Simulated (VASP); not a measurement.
# Na2V2Te3 (P4/mmm) in VASP: a series of runs, part 2 of 2

VASP 6.6.1. Earlier steps stand in the parts before.

### Step 3. Single point, PBE, collinear spin, ferromagnetic start

This run uses another cell than the first one, of 38.07 Å³/atom.

The input, INCAR:

```
PREC     = Accurate       # precision mode
ENCUT    = 520            # plane-wave cutoff, eV
EDIFF    = 1E-6           # SCF threshold, eV
ISMEAR   = 0              # smearing method
SIGMA    = 0.2            # smearing width, eV
LREAL    = F              # projectors in reciprocal space
LASPH    = T              # aspherical terms in the spheres
NELM     = 150            # most SCF steps
ALGO     = Normal         # electronic algorithm
ISIF     = 2              # what is computed and relaxed
LWAVE    = F              # write WAVECAR
LCHARG   = F              # write CHGCAR
ISPIN    = 2              # spin polarisation
MAGMOM   = 0 0 2 2 0 0 0  # initial moments
LORBIT   = 11             # projections on sites
LMAXMIX  = 4              # l up to which the mixer works
GGA      = PE             # functional
NBANDS   = 42             # bands
```

The input, KPOINTS:

```
Automatic mesh
0
Gamma
  3 3 3
```

The input, POSCAR:

```
Na2V2Te3
1.0
    6.2174820014      0.0000000000      0.0000000000
    0.0000000000      6.2174820014      0.0000000000
    0.0000000000      0.0000000000      6.8941566811
Na V Te
2 2 3
Direct
    0.0000000000      0.5000000000      0.5000000000
    0.5000000000      0.0000000000      0.5000000000
    0.5000000000      0.5000000000      0.6219680045
    0.5000000000      0.5000000000      0.3780319955
    0.0000000000      0.5000000000      0.0000000000
    0.5000000000      0.0000000000      0.0000000000
    0.5000000000      0.5000000000      0.0000000000
```

Potentials or basis: VASP PAW PBE potentials, release 64 (Na_pv, V_sv, Te).

On the command line:

```bash
> cat potpaw_PBE.64/Na_pv/POTCAR potpaw_PBE.64/V_sv/POTCAR potpaw_PBE.64/Te/POTCAR > POTCAR
> mpirun -np 1 vasp_std > vasp.out
```

OUTCAR:

```text
PREC = Accurate
   ENCUT = 520
   EDIFF = 1E-6
   ISMEAR = 0
   LREAL = F
   LASPH = T
   NELM = 150
   ISIF = 2
   ISPIN = 2
   LORBIT = 11
   GGA = PE

 ion  position               nearest neighbor table
   1  0.000  0.500  0.500-
   2  0.500  0.000  0.500-
   3  0.500  0.500  0.622-   4 1.68   7 2.61
   4  0.500  0.500  0.378-   3 1.68   7 2.61
   5  0.000  0.500  0.000-   7 3.11   7 3.11
   6  0.500  0.000  0.000-   7 3.11   7 3.11
   7  0.500  0.500  0.000-   3 2.61   4 2.61   5 3.11   6 3.11   6 3.11   5 3.11

  LATTYP: Found a simple tetragonal cell.
 ALAT       =     6.2174820014
 C/A-ratio  =     1.1088342000

  Lattice vectors:

 A1 = (   6.2174820014,   0.0000000000,   0.0000000000)
 A2 = (   0.0000000000,   6.2174820014,   0.0000000000)
 A3 = (   0.0000000000,   0.0000000000,   6.8941566811)

Analysis of symmetry for initial positions (statically):
=====================================================================
 Subroutine PRICEL returns:
 Original cell was already a primitive cell.

 Routine SETGRP: Setting up the symmetry group for a
 simple tetragonal supercell.

 Subroutine GETGRP returns: Found 16 space group operations
 (whereof 16 operations were pure point group operations)
 out of a pool of 16 trial point group operations.

The static configuration has the point symmetry D_4h.

Analysis of symmetry for dynamics (positions and initial velocities):
=====================================================================
 Subroutine PRICEL returns:
 Original cell was already a primitive cell.

 Routine SETGRP: Setting up the symmetry group for a
 simple tetragonal supercell.

 Subroutine GETGRP returns: Found 16 space group operations
 (whereof 16 operations were pure point group operations)
[... 162 lines left out ...]

 spin component 1

 k-point     1 :       0.0000    0.0000    0.0000
  band No.  band energies     occupation
      1     -62.3660      1.00000
      2     -60.1273      1.00000
      3     -38.2444      1.00000
      4     -35.5454      1.00000
      5     -35.5454      1.00000
      6     -34.3527      1.00000
[... 253 lines left out ...]
     40       5.4568      0.00000
     41       7.3339      0.00000
 Fermi energy:         2.2762570313

 spin component 2

 k-point     1 :       0.0000    0.0000    0.0000
  band No.  band energies     occupation
      1     -62.2091      1.00000
      2     -59.9631      1.00000
      3     -38.1543      1.00000
      4     -35.3466      1.00000
      5     -35.3466      1.00000
      6     -34.1503      1.00000
[... 253 lines left out ...]
     40       5.5111      0.00000
     41       7.3739      0.00000
 [bands above 41 left out]

------------------------ aborting loop because EDIFF is reached ----------------------------------------

  FORCE on cell =-STRESS in cart. coord.  units (eV):
  Direction    XX          YY          ZZ          XY          YZ          ZX
  --------------------------------------------------------------------------------------
  -------------------------------------------------------------------------------------
  Total       -0.1416376     -0.1416376      8.2537085      0.0000000      0.0000000     -0.0000000
  in kB       -0.8514890     -0.8514890     49.6191692      0.0000000      0.0000000     -0.0000000
  external PRESSURE =      15.9720638 kB  Pullay stress =       0.0000000 kB

 VOLUME and BASIS-vectors are now :
 -----------------------------------------------------------------------------
  energy-cutoff  :      520.00
  volume of cell :      266.51
      direct lattice vectors                 reciprocal lattice vectors
     6.217482001  0.000000000  0.000000000     0.160836815  0.000000000  0.000000000
     0.000000000  6.217482001  0.000000000     0.000000000  0.160836815  0.000000000
     0.000000000  0.000000000  6.894156681     0.000000000  0.000000000  0.145050373

 POSITION                                       TOTAL-FORCE (eV/Angst)
 -----------------------------------------------------------------------------------
      0.00000      3.10874      3.44708        -0.000000      0.000000      0.000000
      3.10874      0.00000      3.44708        -0.000000      0.000000      0.000000
      3.10874      3.10874      4.28794        -0.000000     -0.000000      5.005784
      3.10874      3.10874      2.60621         0.000000     -0.000000     -5.005784
      0.00000      3.10874      0.00000        -0.000000      0.000000      0.000000
      3.10874      0.00000      0.00000        -0.000000      0.000000      0.000000
      3.10874      3.10874      0.00000        -0.000000      0.000000      0.000000
 -----------------------------------------------------------------------------------
    total drift:                                0.000000      0.000000      0.000000

  FREE ENERGIE OF THE ION-ELECTRON SYSTEM (eV)
  ---------------------------------------------------
  free  energy   TOTEN  =       -25.2926704397 eV

  energy  without entropy=      -25.1352796061  energy(sigma->0) =      -25.21397502

 total charge

# of ion       s       p       d       tot
------------------------------------------
    1        0.069   5.970   0.000   6.039
    2        0.069   5.970   0.000   6.039
    3        2.209   6.126   3.895  12.230
    4        2.209   6.126   3.895  12.230
    5        1.401   1.888   0.014   3.304
    6        1.401   1.888   0.014   3.304
    7        1.384   1.908   0.066   3.358
--------------------------------------------------
tot          8.742  29.877   7.884  46.503

 magnetization (x)

# of ion       s       p       d       tot
------------------------------------------
    1        0.001   0.001   0.000   0.001
    2        0.001   0.001   0.000   0.001
    3        0.009   0.002   0.174   0.185
    4        0.009   0.002   0.174   0.185
    5       -0.000   0.004   0.000   0.003
    6       -0.000   0.004   0.000   0.003
    7        0.001  -0.007   0.002  -0.005
--------------------------------------------------
tot          0.020   0.005   0.350   0.374
```

OSZICAR:

```text
N       E                     dE             d eps       ncg     rms          rms(c)
DAV:   1     0.565012288773E+03    0.56501E+03   -0.29666E+04  1192   0.125E+03
DAV:   2     0.158511792409E+02   -0.54916E+03   -0.53008E+03  1066   0.364E+02
[... 11 lines left out ...]
DAV:  14    -0.252921185853E+02   -0.10250E-02   -0.95129E-04  1030   0.946E-02    0.673E-02
DAV:  15    -0.252923295833E+02   -0.21100E-03   -0.27690E-04  1130   0.485E-02    0.347E-02
DAV:  16    -0.252924979354E+02   -0.16835E-03   -0.10936E-04  1028   0.277E-02    0.248E-02
DAV:  17    -0.252926572219E+02   -0.15929E-03   -0.27662E-04  1020   0.409E-02    0.133E-02
DAV:  18    -0.252926661434E+02   -0.89215E-05   -0.21297E-05   952   0.148E-02    0.777E-03
DAV:  19    -0.252926699323E+02   -0.37889E-05   -0.74641E-06   842   0.902E-03    0.260E-03
DAV:  20    -0.252926704397E+02   -0.50737E-06   -0.61503E-07   808   0.401E-03
   1 F= -.25292670E+02 E0= -.25213975E+02  d E =-.157391E+00  mag=     0.4490
```

It took 4 min on 1 thread of AMD EPYC 7R43 (Zen 3), shared host; peak memory 0.44 GiB.

Results:

| Property | Result |
| --- | --- |
| Free energy | -25.2927 eV |
| Pressure | 1.6 GPa |
| Largest force | 5.006 eV/Å |
| Net moment | 0.45 μB per cell |
| Site moments | Na +0.00; V +0.18; Te +0.00, -0.01 (each value once) μB |
| Valence electrons inside the program's atomic spheres | Na 6.04; V 12.23; Te 3.30, 3.36 (each value once) |

Forces in eV/Å, atoms in the order of the input:
```
Na   0.000  0.000  0.000
Na   0.000  0.000  0.000
V    0.000  0.000  5.006
V    0.000  0.000 -5.006
Te   0.000  0.000  0.000
Te   0.000  0.000  0.000
Te   0.000  0.000  0.000
```

Stress tensor (GPa, compression positive):
```
-0.09  0.00  0.00
 0.00 -0.09  0.00
 0.00  0.00  4.96
```

Caveat: atoms lie so close that the PAW spheres overlap strongly, which falsifies energies and pressures; the stress differs along the axes, from -0 to 5 GPa; a moment this small can come from the mesh or the smearing; forces of over 1 eV/Å act on the atoms, so gaps and moduli don't describe the material at rest.
